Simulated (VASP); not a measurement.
# W20CSO in VASP: single point with PBE+D3(BJ)

Aim: the single point of W20CSO with PBE+D3(BJ).

Everything below comes from runs of VASP 6.6.1. Logs are shortened: lines on timing, memory, paths and dates and some standing lists are left out, and cuts for length are marked.

## Step 1: The cell of the first run

The cell holds a slab with vacuum, 23 atoms: a = 6.319 Å, b = 6.319 Å, c = 27.168 Å, α = 90.00°, β = 90.00°, γ = 90.00°.

## Step 2: Single point, PBE+D3(BJ)

File INCAR:

```
PREC = Accurate
ENCUT = 520
EDIFF = 1E-6
ISMEAR = 0
SIGMA = 0.1
LREAL = F
LASPH = T
NELM = 120
ALGO = Normal
ISIF = 2
LWAVE = F
LCHARG = T
LDIPOL = T
IDIPOL = 3
DIPOL = 0.5 0.5 0.446
GGA = PE
IVDW = 12
LELF = T
LVHAR = T
LVACPOTAV = T
NBANDS = 165
GGA_COMPAT = F
NELMDL = -8
```

File KPOINTS:

```
regular mesh
0
Gamma
  3 3 1
```

File POSCAR:

```
W20CSO
1.0
    6.3187499463      0.0000000000      0.0000000000
    0.0000000000      6.3187499463      0.0000000000
    0.0000000000      0.0000000000     27.1676499463
W O C S
20 1 1 1
Direct
    0.2500000000      0.7500000000      0.2944678695
    0.2500000000      0.2500000000      0.2944678695
    0.7500000000      0.7500000000      0.2944678695
    0.7500000000      0.2500000000      0.2944678695
    0.5000000000      0.5000000000      0.3526137706
    0.5000000000      0.0000000000      0.3526137706
    0.0000000000      0.5000000000      0.3526137706
    0.0000000000      0.0000000000      0.3526137706
    0.7523671976      0.2476328024      0.4103709889
    0.7523671976      0.7523671976      0.4103709889
    0.2476328024      0.2476328024      0.4103709889
    0.2476328024      0.7523671976      0.4103709889
    0.0000000000      0.0000000000      0.4740958750
    0.0000000000      0.5000000000      0.4699145945
    0.5000000000      0.0000000000      0.4699145945
    0.5000000000      0.5000000000      0.4670620070
    0.2675770516      0.7324229484      0.5233750316
    0.2675770516      0.2675770516      0.5233750316
    0.7324229484      0.7324229484      0.5233750316
    0.7324229484      0.2675770516      0.5233750316
    0.0000000000      0.0000000000      0.6365443572
    0.0000000000      0.0000000000      0.6795533033
    0.0000000000      0.0000000000      0.7372277496
```

Potentials or basis: VASP PAW PBE potentials, release 64 (W_sv, O, C, S).

Started as:

```bash
$ cat potpaw_PBE.64/W_sv/POTCAR potpaw_PBE.64/O/POTCAR potpaw_PBE.64/C/POTCAR potpaw_PBE.64/S/POTCAR > POTCAR
$ mpirun -np 1 vasp_std > vasp.out
```

OUTCAR:

```text
PREC = Accurate
   ENCUT = 520
   EDIFF = 1E-6
   ISMEAR = 0
   LREAL = F
   LASPH = T
   NELM = 120
   ISIF = 2
   GGA = PE
   IVDW = 12
   NELMDL = -8
 IVDW          = 12

 ion  position               nearest neighbor table
   1  0.250  0.750  0.294-   5 2.74   6 2.74   7 2.74   8 2.74  12 3.15   3 3.16   2 3.16   2 3.16
                             3 3.16
   2  0.250  0.250  0.294-   5 2.74   6 2.74   7 2.74   8 2.74  11 3.15   4 3.16   1 3.16   1 3.16
                             4 3.16
   3  0.750  0.750  0.294-   5 2.74   6 2.74   7 2.74   8 2.74  10 3.15   4 3.16   1 3.16   4 3.16
                             1 3.16
   4  0.750  0.250  0.294-   5 2.74   6 2.74   7 2.74   8 2.74   9 3.15   3 3.16   2 3.16   3 3.16
                             2 3.16
   5  0.500  0.500  0.353-   1 2.74   2 2.74   3 2.74   4 2.74   9 2.75  10 2.75  11 2.75  12 2.75
                            16 3.11   7 3.16   6 3.16   6 3.16   7 3.16
   6  0.500  0.000  0.353-   9 2.73  10 2.73  11 2.73  12 2.73   1 2.74   2 2.74   3 2.74   4 2.74
                             5 3.16   8 3.16   5 3.16   8 3.16  15 3.19
   7  0.000  0.500  0.353-   9 2.73  10 2.73  11 2.73  12 2.73   1 2.74   2 2.74   3 2.74   4 2.74
                             5 3.16   8 3.16   8 3.16   5 3.16  14 3.19
   8  0.000  0.000  0.353-   9 2.71  10 2.71  11 2.71  12 2.71   1 2.74   2 2.74   3 2.74   4 2.74
                             6 3.16   7 3.16   7 3.16   6 3.16  13 3.30
   9  0.752  0.248  0.410-   8 2.71   7 2.73   6 2.73  16 2.73   5 2.75  15 2.76  14 2.76  13 2.81
                            20 3.08  11 3.13  10 3.13   4 3.15  10 3.19  11 3.19
  10  0.752  0.752  0.410-   8 2.71   7 2.73   6 2.73  16 2.73   5 2.75  15 2.76  14 2.76  13 2.81
                            19 3.08  12 3.13   9 3.13   3 3.15   9 3.19  12 3.19
  11  0.248  0.248  0.410-   8 2.71   7 2.73   6 2.73  16 2.73   5 2.75  15 2.76  14 2.76  13 2.81
                            18 3.08  12 3.13   9 3.13   2 3.15   9 3.19  12 3.19
  12  0.248  0.752  0.410-   8 2.71   7 2.73   6 2.73  16 2.73   5 2.75  15 2.76  14 2.76  13 2.81
                            17 3.08  11 3.13  10 3.13   1 3.15  10 3.19  11 3.19
  13  0.000  0.000  0.474-  17 2.74  18 2.74  19 2.74  20 2.74   9 2.81  10 2.81  11 2.81  12 2.81
                            14 3.16  15 3.16  14 3.16  15 3.16   8 3.30
  14  0.000  0.500  0.470-  17 2.67  18 2.67  19 2.67  20 2.67   9 2.76  10 2.76  11 2.76  12 2.76
                            16 3.16  16 3.16  13 3.16  13 3.16   7 3.19
  15  0.500  0.000  0.470-  17 2.67  18 2.67  19 2.67  20 2.67   9 2.76  10 2.76  11 2.76  12 2.76
                            16 3.16  16 3.16  13 3.16  13 3.16   6 3.19
  16  0.500  0.500  0.467-  17 2.58  18 2.58  19 2.58  20 2.58   9 2.73  10 2.73  11 2.73  12 2.73
                             5 3.11  14 3.16  15 3.16  15 3.16  14 3.16
  17  0.268  0.732  0.523-  16 2.58  15 2.67  14 2.67  13 2.74  18 2.94  19 2.94  12 3.08  18 3.38
                            19 3.38
  18  0.268  0.268  0.523-  16 2.58  15 2.67  14 2.67  13 2.74  17 2.94  20 2.94  11 3.08  17 3.38
                            20 3.38
  19  0.732  0.732  0.523-  16 2.58  15 2.67  14 2.67  13 2.74  17 2.94  20 2.94  10 3.08  20 3.38
                            17 3.38
  20  0.732  0.268  0.523-  16 2.58  15 2.67  14 2.67  13 2.74  18 2.94  19 2.94   9 3.08  18 3.38
                            19 3.38
  21  0.000  0.000  0.637-  22 1.17
  22  0.000  0.000  0.680-  21 1.17  23 1.57
  23  0.000  0.000  0.737-  22 1.57

  LATTYP: Found a simple tetragonal cell.
 ALAT       =     6.3187499463
 C/A-ratio  =     4.2995292071

  Lattice vectors:

 A1 = (   6.3187499463,   0.0000000000,   0.0000000000)
 A2 = (   0.0000000000,   6.3187499463,   0.0000000000)
 A3 = (   0.0000000000,   0.0000000000,  27.1676499463)

Analysis of symmetry for initial positions (statically):
=====================================================================
 Subroutine PRICEL returns:
 Original cell was already a primitive cell.

 Routine SETGRP: Setting up the symmetry group for a
 simple tetragonal supercell.

 Subroutine GETGRP returns: Found  8 space group operations
 (whereof  8 operations were pure point group operations)
 out of a pool of 16 trial point group operations.

The static configuration has the point symmetry C_4v.

Analysis of symmetry for dynamics (positions and initial velocities):
=====================================================================
 Subroutine PRICEL returns:
 Original cell was already a primitive cell.

 Routine SETGRP: Setting up the symmetry group for a
 simple tetragonal supercell.

 Subroutine GETGRP returns: Found  8 space group operations
 (whereof  8 operations were pure point group operations)
 out of a pool of 16 trial point group operations.

The dynamic configuration has the point symmetry C_4v.

 Subroutine INISYM returns: Found  8 space group operations
 (whereof  8 operations are pure point group operations),
 and found     1 'primitive' translations

----------------------------------------------------------------------------------------

                                     Primitive cell

  volume of cell :    1084.7119

  direct lattice vectors                    reciprocal lattice vectors
     6.318749946  0.000000000  0.000000000     0.158259151  0.000000000  0.000000000
     0.000000000  6.318749946  0.000000000     0.000000000  0.158259151  0.000000000
     0.000000000  0.000000000 27.167649946     0.000000000  0.000000000  0.036808484

  length of vectors
     6.318749946  6.318749946 27.167649946     0.158259151  0.158259151  0.036808484

  position of ions in fractional coordinates (direct lattice)
     0.250000000  0.750000000  0.294467869
     0.250000000  0.250000000  0.294467869
     0.750000000  0.750000000  0.294467869
     0.750000000  0.250000000  0.294467869
     0.500000000  0.500000000  0.352613771
     0.500000000  0.000000000  0.352613771
[... 15 lines left out ...]
     0.000000000  0.000000000  0.679553303
     0.000000000  0.000000000  0.737227750

  ion indices of the primitive-cell ions
   primitive index   ion index
                 1           1
                 2           2
                 3           3
                 4           4
                 5           5
                 6           6
[... 15 lines left out ...]
                22          22
                23          23

----------------------------------------------------------------------------------------

 KPOINTS: regular mesh

Automatic generation of k-mesh.
 Grid dimensions read from file:
 generate k-points for:    3    3    1

 Generating k-lattice:

  Cartesian coordinates                     Fractional coordinates (reciprocal lattice)
     0.052753050  0.000000000  0.000000000     0.333333333  0.000000000  0.000000000
     0.000000000  0.052753050  0.000000000     0.000000000  0.333333333  0.000000000
     0.000000000  0.000000000  0.036808484     0.000000000  0.000000000  1.000000000

  Length of vectors
     0.052753050  0.052753050  0.036808484

  Shift w.r.t. Gamma in fractional coordinates (k-lattice)
     0.000000000  0.000000000  0.000000000

 Subroutine IBZKPT returns following result:
 ===========================================

 Found      3 irreducible k-points:

 Following reciprocal coordinates:
            Coordinates               Weight
  0.000000  0.000000  0.000000      1.000000
  0.333333  0.000000  0.000000      4.000000
  0.333333  0.333333  0.000000      4.000000
   k-points           NKPTS =      3   k-points in BZ     NKDIM =      3   number of bands    NBANDS=    165
   number of dos      NEDOS =    301   number of ions     NIONS =     23
   total plane-waves  NPLWV = 483840
   dimension x,y,z NGX =    48 NGY =   48 NGZ =  210
   dimension x,y,z NGXF=    96 NGYF=   96 NGZF=  420
   ions per type =              20   1   1   1
   NGX,Y,Z   is equivalent  to a cutoff of  12.63, 12.63, 12.85 a.u.
   NGXF,Y,Z  is equivalent  to a cutoff of  25.26, 25.26, 25.70 a.u.
 SYSTEM =  unknown system
   PREC   = accura    normal or accurate (medium, high low for compatibility)
   ISTART =      0    job   : 0-new  1-cont  2-samecut
   ICHARG =      2    charge: 1-file 2-atom 10-const
   ISPIN  =      1    spin polarized calculation?
   LNONCOLLINEAR =      F non collinear calculations
   LSORBIT =      F    spin-orbit coupling
   LASPH  =      T    aspherical Exc in radial PAW
   ENCUT  =  520.0 eV  38.22 Ry    6.18 a.u.  11.75 11.75 50.51*2*pi/ulx,y,z
   NELM   =    120;   NELMIN=  2; NELMDL= -8     # of ELM steps
   EDIFF  = 0.1E-05   stopping-criterion for ELM
   LREAL  =      F    real-space projection
[... 7 lines left out ...]
   TEBEG  =    0.0;   TEEND  =   0.0 temperature during run
   PSTRESS=    0.0 pullay stress
   NELECT =     296.0000    total number of electrons
   NUPDOWN=      -1.0000    fix difference up-down
   EMIN   =  10.00;   EMAX   =-10.00  energy-range for DOS
   EFERMI =   0.00;   METHOD = LEGACY
   ISMEAR =     0;   SIGMA  =   0.10  broadening in eV -4-tet -1-fermi 0-gaus
   EFERMI_NEDOS =   21; number of points for ismear=-14 and -15
   IALGO  =     38    algorithm
   IMIX   =      4    mixing-type and parameters
     AMIX     =   0.40;   BMIX     =  1.00
     AMIX_MAG =   1.60;   BMIX_MAG =  1.00
  volume/ion in A,a.u.               =      47.16       318.26
  Fermi-wavevector in a.u.,A,eV,Ry     =   1.061860  2.006624 15.341204  1.127547
  Thomas-Fermi vector in A             =   2.197291
   LORBIT       =      0    0 simple, 1 ext, 2 COOP (PROOUT), +10 PAW based schemes
   GGA     = PE    functional components
   LHFCALC =     F    Hartree Fock is set to
   AEXX    =    0.0000 exact exchange contribution
   IVDW    =    12    specifies the selected vdW correction
   LEPSILON=     F    determine dielectric tensor
   LRPA    =     F    only Hartree local field effects (RPA)
 non-spin polarized calculation
 Gauss-broadening in eV      SIGMA  =   0.10
  energy-cutoff  :      520.00
  volume of cell :     1084.71
 maximum number of plane-waves:     29281
 NGX is ok and might be reduce to    48
   NGX = 23   NGY = 23   NGZ =101

 dipolmoment           0.000000      0.000000      0.018057 electrons x Angstroem

 number of electron     296.0000003 magnetization

 dipolmoment           0.000000      0.000000     -0.172103 electrons x Angstroem

 Free energy of the ion-electron system (eV)
  ---------------------------------------------------
  ext. energy  EPLUGINS =         0.00000000
  ---------------------------------------------------
  free energy    TOTEN  =      -258.00670620 eV

  energy without entropy =     -257.87732496  energy(sigma->0) =     -257.94201558

 E-fermi :   0.9902     XC(G=0):  -5.4609

 val. band max:        0.9838463368   @ k =   0.0000   0.0000   0.0000
 cond. band min:       1.0425760320   @ k =   0.3333   0.3333   0.0000
 fundamental gap:      0.0587296952
 Fermi energy:         0.9901589646

 k-point     1 :       0.0000    0.0000    0.0000
  band No.  band energies     occupation
      1     -73.1577      2.00000
      2     -73.1172      2.00000
      3     -73.1172      2.00000
      4     -73.1079      2.00000
      5     -73.0778      2.00000
      6     -73.0548      2.00000
[... 152 lines left out ...]
    159       2.3899      0.00000
    160       2.4878      0.00000

 k-point     2 :       0.3333    0.0000    0.0000
  band No.  band energies     occupation
      1     -73.1478      2.00000
      2     -73.1275      2.00000
      3     -73.1149      2.00000
      4     -73.1102      2.00000
      5     -73.0728      2.00000
      6     -73.0616      2.00000
[... 152 lines left out ...]
    159       2.0955      0.00000
    160       2.1281      0.00000

 k-point     3 :       0.3333    0.3333    0.0000
  band No.  band energies     occupation
      1     -73.1397      2.00000
      2     -73.1234      2.00000
      3     -73.1230      2.00000
      4     -73.1145      2.00000
      5     -73.0683      2.00000
      6     -73.0584      2.00000
[... 152 lines left out ...]
    159       2.0891      0.00000
    160       2.1222      0.00000
 [bands above 160 left out]

------------------------ aborting loop because EDIFF is reached ----------------------------------------

 Edisp (eV)   -9.63306

 E8    (eV) :    -5.0853

  FORCE on cell =-STRESS in cart. coord.  units (eV):
  Direction    XX          YY          ZZ          XY          YZ          ZX
  --------------------------------------------------------------------------------------
  -------------------------------------------------------------------------------------
  Total     -24.48966   -24.48966    -7.49311     0.00000     0.00000     0.00000
  in kB     -36.17253   -36.17253   -11.06773     0.00000     0.00000     0.00000
  external pressure =      -27.80 kB  Pullay stress =        0.00 kB

 VOLUME and BASIS-vectors are now :
 -----------------------------------------------------------------------------
  energy-cutoff  :      520.00
  volume of cell :     1084.71
      direct lattice vectors                 reciprocal lattice vectors
     6.318749946  0.000000000  0.000000000     0.158259151  0.000000000  0.000000000
     0.000000000  6.318749946  0.000000000     0.000000000  0.158259151  0.000000000
     0.000000000  0.000000000 27.167649946     0.000000000  0.000000000  0.036808484

 POSITION                                       TOTAL-FORCE (eV/Angst)
 -----------------------------------------------------------------------------------
      1.57969      4.73906      8.00000         0.038597     -0.038597      1.286759
      1.57969      1.57969      8.00000         0.038597      0.038597      1.286759
      4.73906      4.73906      8.00000        -0.038597     -0.038597      1.286759
      4.73906      1.57969      8.00000        -0.038597      0.038597      1.286759
      3.15937      3.15937      9.57969        -0.000000     -0.000000     -1.442531
      3.15937      0.00000      9.57969        -0.000000     -0.000000     -1.376560
[... 15 lines left out ...]
      0.00000      0.00000     18.46187        -0.000000     -0.000000      0.985448
      0.00000      0.00000     20.02875        -0.000000     -0.000000     -0.271832
 -----------------------------------------------------------------------------------
    total drift:                                0.000000      0.000000     -0.000066

  FREE ENERGIE OF THE ION-ELECTRON SYSTEM (eV)
  ---------------------------------------------------
  free  energy   TOTEN  =      -267.6397642482 eV

  energy  without entropy=     -267.5103830054  energy(sigma->0) =     -267.57507363

 vacuum level on the upper side and lower side of the slab         4.394         5.174
```

Run time: 57 min. Hardware: 1 thread of Intel Xeon 8259CL, shared host; peak memory 1.2 GiB.

Results:

| Quantity | Value |
| --- | --- |
| Free energy | -267.6398 eV |
| Largest force | 1.443 eV/Å |
| Band gap on the k mesh | zero (bands 148 and 149 overlap by 0.21 eV) |
| Dispersion energy per atom | -0.419 eV |

Forces in eV/Å, atoms in the order of the input:
```
W    0.039 -0.039  1.287
W    0.039  0.039  1.287
W   -0.039 -0.039  1.287
W   -0.039  0.039  1.287
W    0.000  0.000 -1.443
W    0.000  0.000 -1.377
W    0.000  0.000 -1.377
W    0.000  0.000 -1.059
W   -0.008  0.008  0.003
W   -0.008 -0.008  0.003
W    0.008  0.008  0.003
W    0.008 -0.008  0.003
W    0.000  0.000 -0.006
W    0.000  0.000 -0.006
W    0.000  0.000 -0.006
W    0.000  0.000 -0.050
W   -0.014  0.014  0.042
W   -0.014 -0.014  0.042
W    0.014  0.014  0.042
W    0.014 -0.014  0.042
O    0.000  0.000 -0.717
C    0.000  0.000  0.985
S    0.000  0.000 -0.272
```

Caveat: spin-orbit coupling is left out, which moves the levels of the heavy elements.

The gap in the log of VASP goes by the Fermi energy; the results here count the filled bands.